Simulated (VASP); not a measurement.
# Lu (Fm-3m) in VASP: single point with RPBE

Aim: the single point of Lu with RPBE.

Program: VASP 6.6.1. These are calculated values, not measurements. Logs are shortened: lines on timing, memory, paths and dates and some standing lists are left out, and cuts for length are marked.

**1. The cell of the first run**

The structure is cubic, space group Fm-3m (No. 225). The conventional cell has a = 4.965 Å, b = 4.965 Å, c = 4.965 Å, α = 90.00°, β = 90.00°, γ = 90.00°. Within 4.6 Å of Lu (site symmetry m-3m) lie 12 Lu at 3.51 Å.

This isn't the form of Lu at room conditions, which is hcp.

**2. Single point, RPBE**

INCAR

```
PREC = Accurate
ENCUT = 600
EDIFF = 1E-6
ISMEAR = -1
SIGMA = 0.1
LREAL = F
LASPH = T
NELM = 120
ALGO = Normal
ISIF = 2
LWAVE = F
LCHARG = F
GGA = RP
NBANDS = 18
GGA_COMPAT = F
```

KPOINTS

```
regular mesh
0
Gamma
  11 11 11
```

POSCAR

```
Lu
1.0
    0.0000000000      2.4825233809      2.4825233809
    2.4825233809      0.0000000000      2.4825233809
    2.4825233809      2.4825233809      0.0000000000
Lu
1
Direct
    0.0000000000      0.0000000000      0.0000000000
```

Potentials or basis: VASP PAW PBE potentials, release 64 (Lu).

The run is started by

```bash
$ cat potpaw_PBE.64/Lu/POTCAR > POTCAR
$ mpirun -np 1 vasp_std > vasp.out
```

OUTCAR:

```text
PREC = Accurate
   ENCUT = 600
   EDIFF = 1E-6
   ISMEAR = -1
   LREAL = F
   LASPH = T
   NELM = 120
   ISIF = 2
   GGA = RP

 ion  position               nearest neighbor table
   1  0.000  0.000  0.000-

  LATTYP: Found a face centered cubic cell.
 ALAT       =     4.9650467618

  Lattice vectors:

 A1 = (   0.0000000000,   2.4825233809,   2.4825233809)
 A2 = (   2.4825233809,   0.0000000000,   2.4825233809)
 A3 = (   2.4825233809,   2.4825233809,   0.0000000000)

Analysis of symmetry for initial positions (statically):
=====================================================================
 Subroutine PRICEL returns:
 Original cell was already a primitive cell.

 Routine SETGRP: Setting up the symmetry group for a
 face centered cubic supercell.

 Subroutine GETGRP returns: Found 48 space group operations
 (whereof 48 operations were pure point group operations)
 out of a pool of 48 trial point group operations.

The static configuration has the point symmetry O_h .

Analysis of symmetry for dynamics (positions and initial velocities):
=====================================================================
 Subroutine PRICEL returns:
 Original cell was already a primitive cell.

 Routine SETGRP: Setting up the symmetry group for a
 face centered cubic supercell.

 Subroutine GETGRP returns: Found 48 space group operations
 (whereof 48 operations were pure point group operations)
 out of a pool of 48 trial point group operations.

The dynamic configuration has the point symmetry O_h .

 Subroutine INISYM returns: Found 48 space group operations
 (whereof 48 operations are pure point group operations),
 and found     1 'primitive' translations

----------------------------------------------------------------------------------------

                                     Primitive cell

  volume of cell :      30.5992

  direct lattice vectors                    reciprocal lattice vectors
     0.000000000  2.482523381  2.482523381    -0.201407972  0.201407972  0.201407972
     2.482523381  0.000000000  2.482523381     0.201407972 -0.201407972  0.201407972
     2.482523381  2.482523381  0.000000000     0.201407972  0.201407972 -0.201407972

  length of vectors
     3.510818234  3.510818234  3.510818234     0.348848841  0.348848841  0.348848841

  position of ions in fractional coordinates (direct lattice)
     0.000000000  0.000000000  0.000000000

  ion indices of the primitive-cell ions
   primitive index   ion index
                 1           1

----------------------------------------------------------------------------------------

 KPOINTS: regular mesh

Automatic generation of k-mesh.
 Grid dimensions read from file:
 generate k-points for:   11   11   11

 Generating k-lattice:

  Cartesian coordinates                     Fractional coordinates (reciprocal lattice)
    -0.018309816  0.018309816  0.018309816     0.090909091  0.000000000  0.000000000
     0.018309816 -0.018309816  0.018309816     0.000000000  0.090909091  0.000000000
     0.018309816  0.018309816 -0.018309816     0.000000000  0.000000000  0.090909091

  Length of vectors
     0.031713531  0.031713531  0.031713531

  Shift w.r.t. Gamma in fractional coordinates (k-lattice)
     0.000000000  0.000000000  0.000000000

 Subroutine IBZKPT returns following result:
 ===========================================

 Found     56 irreducible k-points:

 Following reciprocal coordinates:
            Coordinates               Weight
  0.000000  0.000000  0.000000      1.000000
  0.090909  0.000000  0.000000      8.000000
  0.181818  0.000000  0.000000      8.000000
  0.272727  0.000000  0.000000      8.000000
  0.363636  0.000000  0.000000      8.000000
  0.454545  0.000000  0.000000      8.000000
[... 16 lines left out ...]
 -0.272727  0.181818  0.000000     24.000000
 -0.181818  0.181818  0.000000     12.000000
 [... further k-points ...]
   k-points           NKPTS =     56   k-points in BZ     NKDIM =     56   number of bands    NBANDS=     18
   number of dos      NEDOS =    301   number of ions     NIONS =      1
   total plane-waves  NPLWV =  21952
   dimension x,y,z NGX =    28 NGY =   28 NGZ =   28
   dimension x,y,z NGXF=    56 NGYF=   56 NGZF=   56
   ions per type =               1
   NGX,Y,Z   is equivalent  to a cutoff of  13.26, 13.26, 13.26 a.u.
   NGXF,Y,Z  is equivalent  to a cutoff of  26.52, 26.52, 26.52 a.u.
 SYSTEM =  unknown system
   PREC   = accura    normal or accurate (medium, high low for compatibility)
   ISTART =      0    job   : 0-new  1-cont  2-samecut
   ICHARG =      2    charge: 1-file 2-atom 10-const
   ISPIN  =      1    spin polarized calculation?
   LNONCOLLINEAR =      F non collinear calculations
   LSORBIT =      F    spin-orbit coupling
   LASPH  =      T    aspherical Exc in radial PAW
   ENCUT  =  600.0 eV  44.10 Ry    6.64 a.u.   7.01  7.01  7.01*2*pi/ulx,y,z
   NELM   =    120;   NELMIN=  2; NELMDL= -5     # of ELM steps
   EDIFF  = 0.1E-05   stopping-criterion for ELM
   LREAL  =      F    real-space projection
   EDIFFG = 0.1E-04   stopping-criterion for IOM
   NSW    =      0    number of steps for IOM
   IBRION =     -1    ionic relax: 0-MD 1-quasi-New 2-CG
   NFREE  =      0    steps in history (QN), initial steepest desc. (CG)
   ISIF   =      2    stress and relaxation
   ISYM   =      2    0-nonsym 1-usesym 2-fastsym
   POTIM  = 0.5000    time-step for ionic-motion
   TEBEG  =    0.0;   TEEND  =   0.0 temperature during run
   PSTRESS=    0.0 pullay stress
   NELECT =      25.0000    total number of electrons
   NUPDOWN=      -1.0000    fix difference up-down
   EMIN   =  10.00;   EMAX   =-10.00  energy-range for DOS
   EFERMI =   0.00;   METHOD = LEGACY
   ISMEAR =    -1;   SIGMA  =   0.10  broadening in eV -4-tet -1-fermi 0-gaus
   EFERMI_NEDOS =   21; number of points for ismear=-14 and -15
   IALGO  =     38    algorithm
   IMIX   =      4    mixing-type and parameters
     AMIX     =   0.40;   BMIX     =  1.00
     AMIX_MAG =   1.60;   BMIX_MAG =  1.00
  volume/ion in A,a.u.               =      30.60       206.49
  Fermi-wavevector in a.u.,A,eV,Ry     =   1.530447  2.892125 31.868471  2.342267
  Thomas-Fermi vector in A             =   2.637928
   LORBIT       =      0    0 simple, 1 ext, 2 COOP (PROOUT), +10 PAW based schemes
   GGA     = RP    functional components
   LHFCALC =     F    Hartree Fock is set to
   AEXX    =    0.0000 exact exchange contribution
   IVDW    =     0    specifies the selected vdW correction
   LEPSILON=     F    determine dielectric tensor
   LRPA    =     F    only Hartree local field effects (RPA)
 non-spin polarized calculation
  energy-cutoff  :      600.00
  volume of cell :       30.60
 maximum number of plane-waves:      1032
   NGX = 13   NGY = 13   NGZ = 13

 number of electron      24.9999997 magnetization

 Free energy of the ion-electron system (eV)
  ---------------------------------------------------
  ext. energy  EPLUGINS =         0.00000000
  ---------------------------------------------------
  free energy    TOTEN  =        -4.17197892 eV

  energy without entropy =       -4.11730800  energy(sigma->0) =       -4.14464346

 E-fermi :   2.1949     XC(G=0): -10.2879

 val. band max:        2.1724355934   @ k =   0.3636   0.2727   0.0000
 cond. band min:       2.2152617170   @ k =  -0.3636   0.1818   0.0000
 fundamental gap:      0.0428261236
 Fermi energy:         2.1949017630

 k-point     1 :       0.0000    0.0000    0.0000
  band No.  band energies     occupation
      1     -54.1938      2.00000
      2     -24.6344      2.00000
      3     -24.6344      2.00000
      4     -24.6344      2.00000
      5      -3.7448      2.00000
      6      -2.9141      2.00000
[... 10 lines left out ...]
     17       6.6875      0.00000
     18      12.2014      0.00000

 k-point     2 :       0.0909    0.0000    0.0000
  band No.  band energies     occupation
      1     -54.1919      2.00000
      2     -24.6684      2.00000
      3     -24.6389      2.00000
      4     -24.6389      2.00000
      5      -3.5293      2.00000
      6      -2.9101      2.00000
[... 10 lines left out ...]
     17       6.5715      0.00000
     18      12.6968      0.00000

 k-point     3 :       0.1818    0.0000    0.0000
  band No.  band energies     occupation
      1     -54.1871      2.00000
      2     -24.7585      2.00000
      3     -24.6510      2.00000
      4     -24.6510      2.00000
      5      -2.9189      2.00000
      6      -2.9004      2.00000
[... 10 lines left out ...]
     17       6.4528      0.00000
     18      12.7731      0.00000

 k-point     4 :       0.2727    0.0000    0.0000
  band No.  band energies     occupation
      1     -54.1807      2.00000
      2     -24.8740      2.00000
      3     -24.6667      2.00000
      4     -24.6667      2.00000
      5      -2.8957      2.00000
      6      -2.8668      2.00000
[... 10 lines left out ...]
     17       6.7975      0.00000
     18      11.6044      0.00000

 k-point     5 :       0.3636    0.0000    0.0000
  band No.  band energies     occupation
      1     -54.1748      2.00000
      2     -24.9777      2.00000
      3     -24.6811      2.00000
      4     -24.6811      2.00000
      5      -2.8989      2.00000
      6      -2.8656      2.00000
[... 10 lines left out ...]
     17       7.5555      0.00000
     18      10.6467      0.00000

 k-point     6 :       0.4545    0.0000    0.0000
  band No.  band energies     occupation
      1     -54.1713      2.00000
      2     -25.0383      2.00000
      3     -24.6897      2.00000
      4     -24.6897      2.00000
      5      -2.9020      2.00000
      6      -2.8741      2.00000
[... 307 lines left out ...]
 k-point    21 :      -0.4545    0.1818    0.0000
  band No.  band energies     occupation
      1     -54.1680      2.00000
      2     -25.0058      2.00000
      3     -24.7717      2.00000
      4     -24.7146      2.00000
      5      -2.8864      2.00000
      6      -2.8783      2.00000
[... 10 lines left out ...]
     17       8.3488      0.00000
     18       9.4812      0.00000

 k-point    22 :      -0.3636    0.1818    0.0000
  band No.  band energies     occupation
      1     -54.1692      2.00000
      2     -24.9862      2.00000
      3     -24.7802      2.00000
      4     -24.7004      2.00000
      5      -2.8865      2.00000
      6      -2.8787      2.00000
[... 10 lines left out ...]
     17       8.6795      0.00000
     18      10.1019      0.00000

 k-point    23 :      -0.2727    0.1818    0.0000
  band No.  band energies     occupation
      1     -54.1731      2.00000
      2     -24.9312      2.00000
      3     -24.7672      2.00000
      4     -24.6811      2.00000
      5      -2.8834      2.00000
      6      -2.8724      2.00000
[... 10 lines left out ...]
     17       8.5949      0.00000
     18      11.1813      0.00000

 k-point    24 :      -0.1818    0.1818    0.0000
  band No.  band energies     occupation
      1     -54.1785      2.00000
      2     -24.8634      2.00000
      3     -24.7307      2.00000
      4     -24.6630      2.00000
      5      -2.8811      2.00000
      6      -2.8777      2.00000
[... 10 lines left out ...]
     17       7.7895      0.00000
     18      12.4685      0.00000

 [... further k-points ...]

------------------------ aborting loop because EDIFF is reached ----------------------------------------

  FORCE on cell =-STRESS in cart. coord.  units (eV):
  Direction    XX          YY          ZZ          XY          YZ          ZX
  --------------------------------------------------------------------------------------
  -------------------------------------------------------------------------------------
  Total        0.0279585      0.0279585      0.0279585      0.0000000     -0.0000000      0.0000000
  in kB        1.4639121      1.4639121      1.4639121      0.0000000     -0.0000000      0.0000000
  external PRESSURE =       1.4639121 kB  Pullay stress =       0.0000000 kB

 VOLUME and BASIS-vectors are now :
 -----------------------------------------------------------------------------
  energy-cutoff  :      600.00
  volume of cell :       30.60
      direct lattice vectors                 reciprocal lattice vectors
     0.000000000  2.482523381  2.482523381    -0.201407972  0.201407972  0.201407972
     2.482523381  0.000000000  2.482523381     0.201407972 -0.201407972  0.201407972
     2.482523381  2.482523381  0.000000000     0.201407972  0.201407972 -0.201407972

 POSITION                                       TOTAL-FORCE (eV/Angst)
 -----------------------------------------------------------------------------------
      0.00000      0.00000      0.00000        -0.000000     -0.000000      0.000000
 -----------------------------------------------------------------------------------
    total drift:                               -0.000000     -0.000000     -0.000000

  FREE ENERGIE OF THE ION-ELECTRON SYSTEM (eV)
  ---------------------------------------------------
  free  energy   TOTEN  =        -4.1719789212 eV

  energy  without entropy=       -4.1173079992  energy(sigma->0) =       -4.14464346
```

It took 43 s on 1 thread of Intel Xeon 8481C, shared host; peak memory 0.19 GiB.

Results:

```
Free energy            : -4.1720 eV
Pressure               : 0.1 GPa
Band gap on the k mesh : zero (an odd number of electrons rules out a gap without spin polarisation)
```

Levels at points of the mesh, in eV from the Fermi level:
| k point | band 8 | band 9 | band 10 | band 11 | band 12 | band 13 | band 14 | band 15 | band 16 | band 17 |
| --- | --- | --- | --- | --- | --- | --- | --- | --- | --- | --- |
| (0.00, 0.00, 0.00) | -5.07 | -5.07 | -5.00 | -5.00 | -5.00 | 2.24 | 2.24 | 2.24 | 4.49 | 4.49 |

Caveat: the PAW data sets were made with another functional, which shifts forces and pressure a little; spin-orbit coupling is left out, which moves the levels of the heavy elements.

The gap in the log of VASP goes by the Fermi energy; the results here count the filled bands.